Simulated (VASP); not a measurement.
# ZnO (P6_3mc) in VASP: electric field gradients with PBE

Aim: the electric field gradients of ZnO with PBE.

All numbers are computed with VASP 6.6.1; they aren't measurements. Logs are shortened: lines on timing, memory, paths and dates and some standing lists are left out, and cuts for length are marked.

## (1) The cell of the first run

Symmetry: P6_3mc, No. 186, hexagonal system. Conventional cell: a = 3.237 Å, b = 3.237 Å, c = 5.222 Å, α = 90.00°, β = 90.00°, γ = 120.00°. Within 2.6 Å of Zn (site symmetry 3m) lie 4 O at 1.97 to 1.98 Å. O (site symmetry 3m) has 4 Zn at 1.97 to 1.98 Å within 2.6 Å.

## (2) Electric field gradients, PBE

Input file INCAR:

```
PREC = Accurate
ENCUT = 1000
EDIFF = 1E-8
ISMEAR = -1
SIGMA = 0.01
LREAL = False
LASPH = True
NELM = 120
ALGO = Normal
ISIF = 2
LWAVE = False
LCHARG = False
GGA = PE
LEFG = True
NBANDS = 26
GGA_COMPAT = False
```

Input file KPOINTS:

```
Automatic mesh
0
Gamma
  12 12 7
```

Input file POSCAR:

```
ZnO
1.0
    3.2373510235      0.0000000000      0.0000000000
   -1.6186755117      2.8036282273      0.0000000000
    0.0000000000      0.0000000000      5.2220613000
Zn O
2 2
Direct
    0.6666666667      0.3333333333      0.5005917000
    0.3333333333      0.6666666667      0.0005917000
    0.6666666667      0.3333333333      0.8797183000
    0.3333333333      0.6666666667      0.3797183000
```

Potentials or basis: VASP PAW PBE potentials, release 64 (Zn, O_h).

On the command line:

```sh
$ cat potpaw_PBE.64/Zn/POTCAR potpaw_PBE.64/O_h/POTCAR > POTCAR
$ mpirun -np 1 vasp_std > vasp.out
```

OUTCAR:

```text
PREC = Accurate
   ENCUT = 1000
   EDIFF = 1E-8
   ISMEAR = -1
   LREAL = False
   LASPH = True
   NELM = 120
   ISIF = 2
   GGA = PE

 ion  position               nearest neighbor table
   1  0.667  0.333  0.501-   4 1.97   4 1.97   4 1.97   3 1.98
   2  0.333  0.667  0.001-   3 1.97   3 1.97   3 1.97   4 1.98
   3  0.667  0.333  0.880-   2 1.97   2 1.97   2 1.97   1 1.98
   4  0.333  0.667  0.380-   1 1.97   1 1.97   1 1.97   2 1.98

  LATTYP: Found a hexagonal cell.
 ALAT       =     3.2373510235
 C/A-ratio  =     1.6130661340

  Lattice vectors:

 A1 = (   3.2373510235,   0.0000000000,   0.0000000000)
 A2 = (  -1.6186755117,   2.8036282273,   0.0000000000)
 A3 = (   0.0000000000,   0.0000000000,   5.2220613000)

Analysis of symmetry for initial positions (statically):
=====================================================================
 Subroutine PRICEL returns:
 Original cell was already a primitive cell.

 Routine SETGRP: Setting up the symmetry group for a
 hexagonal supercell.

 Subroutine GETGRP returns: Found 12 space group operations
 (whereof  6 operations were pure point group operations)
 out of a pool of 24 trial point group operations.

The static configuration has the point symmetry C_3v.
 The point group associated with its full space group is C_6v.

Analysis of symmetry for dynamics (positions and initial velocities):
=====================================================================
 Subroutine PRICEL returns:
 Original cell was already a primitive cell.

 Routine SETGRP: Setting up the symmetry group for a
 hexagonal supercell.

 Subroutine GETGRP returns: Found 12 space group operations
 (whereof  6 operations were pure point group operations)
 out of a pool of 24 trial point group operations.

The dynamic configuration has the point symmetry C_3v.
 The point group associated with its full space group is C_6v.

 Subroutine INISYM returns: Found 12 space group operations
 (whereof  6 operations are pure point group operations),
 and found     1 'primitive' translations

----------------------------------------------------------------------------------------

                                     Primitive cell

  volume of cell :      47.3971

  direct lattice vectors                    reciprocal lattice vectors
     3.237351024  0.000000000  0.000000000     0.308894523  0.178340336  0.000000000
    -1.618675512  2.803628227  0.000000000     0.000000000  0.356680672  0.000000000
     0.000000000  0.000000000  5.222061300     0.000000000  0.000000000  0.191495263

  length of vectors
     3.237351024  3.237351023  5.222061300     0.356680672  0.356680672  0.191495263

  position of ions in fractional coordinates (direct lattice)
     0.666666667  0.333333333  0.500591700
     0.333333333  0.666666667  0.000591700
     0.666666667  0.333333333  0.879718300
     0.333333333  0.666666667  0.379718300

  ion indices of the primitive-cell ions
   primitive index   ion index
                 1           1
                 2           2
                 3           3
                 4           4

----------------------------------------------------------------------------------------

 KPOINTS: Automatic mesh

Automatic generation of k-mesh.
 Grid dimensions read from file:
 generate k-points for:   12   12    7

 Generating k-lattice:

  Cartesian coordinates                     Fractional coordinates (reciprocal lattice)
     0.025741210  0.014861695  0.000000000     0.083333333  0.000000000  0.000000000
     0.000000000  0.029723389  0.000000000     0.000000000  0.083333333  0.000000000
     0.000000000  0.000000000  0.027356466     0.000000000  0.000000000  0.142857143

  Length of vectors
     0.029723389  0.029723389  0.027356466

  Shift w.r.t. Gamma in fractional coordinates (k-lattice)
[... 39 lines left out ...]
   ions per type =               2   2
   NGX,Y,Z   is equivalent  to a cutoff of  18.49, 18.49, 17.19 a.u.
   NGXF,Y,Z  is equivalent  to a cutoff of  36.97, 36.97, 34.38 a.u.
 SYSTEM =  unknown system
   PREC   = accura    normal or accurate (medium, high low for compatibility)
   ISTART =      0    job   : 0-new  1-cont  2-samecut
   ICHARG =      2    charge: 1-file 2-atom 10-const
   ISPIN  =      1    spin polarized calculation?
   LNONCOLLINEAR =      F non collinear calculations
   LSORBIT =      F    spin-orbit coupling
   LASPH  =      T    aspherical Exc in radial PAW
   ENCUT  = 1000.0 eV  73.50 Ry    8.57 a.u.   8.35  8.35 13.46*2*pi/ulx,y,z
   NELM   =    120;   NELMIN=  2; NELMDL= -5     # of ELM steps
   EDIFF  = 0.1E-07   stopping-criterion for ELM
   LREAL  =      F    real-space projection
   EDIFFG = 0.1E-06   stopping-criterion for IOM
   NSW    =      0    number of steps for IOM
   IBRION =     -1    ionic relax: 0-MD 1-quasi-New 2-CG
   NFREE  =      0    steps in history (QN), initial steepest desc. (CG)
   ISIF   =      2    stress and relaxation
   ISYM   =      2    0-nonsym 1-usesym 2-fastsym
   POTIM  = 0.5000    time-step for ionic-motion
   TEBEG  =    0.0;   TEEND  =   0.0 temperature during run
   PSTRESS=    0.0 pullay stress
   NELECT =      36.0000    total number of electrons
   NUPDOWN=      -1.0000    fix difference up-down
   EMIN   =  10.00;   EMAX   =-10.00  energy-range for DOS
   EFERMI =   0.00;   METHOD = LEGACY
   ISMEAR =    -1;   SIGMA  =   0.01  broadening in eV -4-tet -1-fermi 0-gaus
   EFERMI_NEDOS =   21; number of points for ismear=-14 and -15
   IALGO  =     38    algorithm
   IMIX   =      4    mixing-type and parameters
     AMIX     =   0.40;   BMIX     =  1.00
     AMIX_MAG =   1.60;   BMIX_MAG =  1.00
  volume/ion in A,a.u.               =      11.85        79.96
  Fermi-wavevector in a.u.,A,eV,Ry     =   1.493682  2.822650 30.355784  2.231087
  Thomas-Fermi vector in A             =   2.606052
   LORBIT       =      0    0 simple, 1 ext, 2 COOP (PROOUT), +10 PAW based schemes
   GGA     = PE    functional components
   LHFCALC =     F    Hartree Fock is set to
   AEXX    =    0.0000 exact exchange contribution
   IVDW    =     0    specifies the selected vdW correction
   LEPSILON=     F    determine dielectric tensor
   LRPA    =     F    only Hartree local field effects (RPA)
 non-spin polarized calculation
  energy-cutoff  :     1000.00
  volume of cell :       47.40
 maximum number of plane-waves:      3425
 NGX is ok and might be reduce to    36

 number of electron      35.9999998 magnetization

 Free energy of the ion-electron system (eV)
  ---------------------------------------------------
  ext. energy  EPLUGINS =         0.00000000
  ---------------------------------------------------
  free energy    TOTEN  =       -17.83000072 eV

  energy without entropy =      -17.83000072  energy(sigma->0) =      -17.83000072

 E-fermi :   1.8321     XC(G=0): -10.9377

 val. band max:        1.5688562963   @ k =   0.0000   0.0000   0.0000
 cond. band min:       2.3574693962   @ k =   0.0000   0.0000   0.0000
 fundamental gap:      0.7886130999
 Fermi energy:         1.8320774484

 k-point     1 :       0.0000    0.0000    0.0000
  band No.  band energies     occupation
      1     -16.5600      2.00000
      2     -15.8334      2.00000
      3      -4.1507      2.00000
      4      -4.1507      2.00000
      5      -4.1113      2.00000
      6      -4.1058      2.00000
[... 685 lines left out ...]
     25      15.0234      0.00000
     26      15.6514      0.00000

 [... further k-points ...]

------------------------ aborting loop because EDIFF is reached ----------------------------------------

  FORCE on cell =-STRESS in cart. coord.  units (eV):
  Direction    XX          YY          ZZ          XY          YZ          ZX
  --------------------------------------------------------------------------------------
  -------------------------------------------------------------------------------------
  Total        1.9806668      1.9806668      1.9990291      0.0000000     -0.0000000      0.0000000
  in kB       66.9529667     66.9529667     67.5736733      0.0000000     -0.0000000      0.0000000
  external PRESSURE =      67.1598689 kB  Pullay stress =       0.0000000 kB

 VOLUME and BASIS-vectors are now :
 -----------------------------------------------------------------------------
  energy-cutoff  :     1000.00
  volume of cell :       47.40
      direct lattice vectors                 reciprocal lattice vectors
     3.237351024  0.000000000  0.000000000     0.308894523  0.178340336  0.000000000
    -1.618675512  2.803628227  0.000000000     0.000000000  0.356680672  0.000000000
     0.000000000  0.000000000  5.222061300     0.000000000  0.000000000  0.191495263

 POSITION                                       TOTAL-FORCE (eV/Angst)
 -----------------------------------------------------------------------------------
      1.61868      0.93454      2.61412        -0.000000      0.000000     -0.001619
     -0.00000      1.86909      0.00309         0.000000     -0.000000     -0.001619
      1.61868      0.93454      4.59394        -0.000000      0.000000      0.001619
     -0.00000      1.86909      1.98291         0.000000      0.000000      0.001619
 -----------------------------------------------------------------------------------
    total drift:                               -0.000000      0.000000     -0.000135

  FREE ENERGIE OF THE ION-ELECTRON SYSTEM (eV)
  ---------------------------------------------------
  free  energy   TOTEN  =       -17.8300007158 eV

  energy  without entropy=      -17.8300007158  energy(sigma->0) =      -17.83000072

 Electric field gradients (V/A^2)
---------------------------------------------------------------------
 ion       V_xx      V_yy      V_zz      V_xy      V_xz      V_yz
---------------------------------------------------------------------
   1      -2.137    -2.136     4.273     0.001     0.000    -0.000
   2      -2.137    -2.136     4.273     0.001    -0.000     0.000
   3       0.546     0.544    -1.090    -0.002    -0.000     0.000
   4       0.546     0.544    -1.090    -0.002     0.000    -0.000
---------------------------------------------------------------------

 Electric field gradients after diagonalization (V/A^2)
 (convention: |V_zz| > |V_xx| > |V_yy|)
----------------------------------------------------------------------
 ion       V_xx      V_yy      V_zz     asymmetry (V_yy - V_xx)/ V_zz
----------------------------------------------------------------------
   1      -2.138    -2.135     4.273       0.001
   2      -2.138    -2.135     4.273       0.001
   3       0.548     0.542    -1.090       0.005
   4       0.548     0.542    -1.090       0.005
----------------------------------------------------------------------

           NMR quadrupolar parameters

 Cq : quadrupolar parameter    Cq=e*Q*V_zz/h
 eta: asymmetry parameters     (V_yy - V_xx)/ V_zz
 Q  : nuclear electric quadrupole moment in mb (millibarn)
----------------------------------------------------------------------
 ion       Cq(MHz)       eta       Q (mb)
----------------------------------------------------------------------
   1       0.010       0.001       1.000
   2       0.010       0.001       1.000
   3      -0.003       0.005       1.000
   4      -0.003       0.005       1.000
----------------------------------------------------------------------
```

It took 4.9 min on 1 thread of Intel Xeon Platinum 8259CL at 2.50GHz (Skylake/Cascade Lake), shared host; peak memory 0.38 GiB.

Results:

```yaml
Free_energy: -17.8300 eV
Pressure: 6.7 GPa
Band_gap_on_the_k_mesh: 0.79 eV
Largest_electric_field_gradient_by_atom: Zn +4.3; O -1.1 V/Å²
```

Levels at points of the mesh, in eV from the valence-band top:
| k point | band 14 | band 15 | band 16 | band 17 | band 18 | band 19 | band 20 | band 21 | band 22 | band 23 |
| --- | --- | --- | --- | --- | --- | --- | --- | --- | --- | --- |
| (0.00, 0.00, 0.00) | -0.80 | -0.80 | -0.09 | 0.00 | 0.00 | 0.79 | 5.24 | 8.21 | 12.93 | 12.93 |
| (0.50, 0.00, 0.00) | -3.56 | -2.84 | -2.28 | -1.30 | -0.84 | 5.80 | 6.87 | 7.58 | 8.54 | 10.60 |

Electric field gradients, principal values (V/Å²):
| atom | least | middle | greatest (by size) |
| --- | --- | --- | --- |
| 1 Zn | -2.135 | -2.138 | 4.273 |
| 2 Zn | -2.135 | -2.138 | 4.273 |
| 3 O | 0.542 | 0.548 | -1.090 |
| 4 O | 0.542 | 0.548 | -1.090 |

Caveat: the cell stands under pressure; semilocal functionals underestimate gaps, and a narrow one can read as zero; without QUAD_EFG the Cq values of the log hold for a quadrupole moment of 1 mb, not for the nuclei.
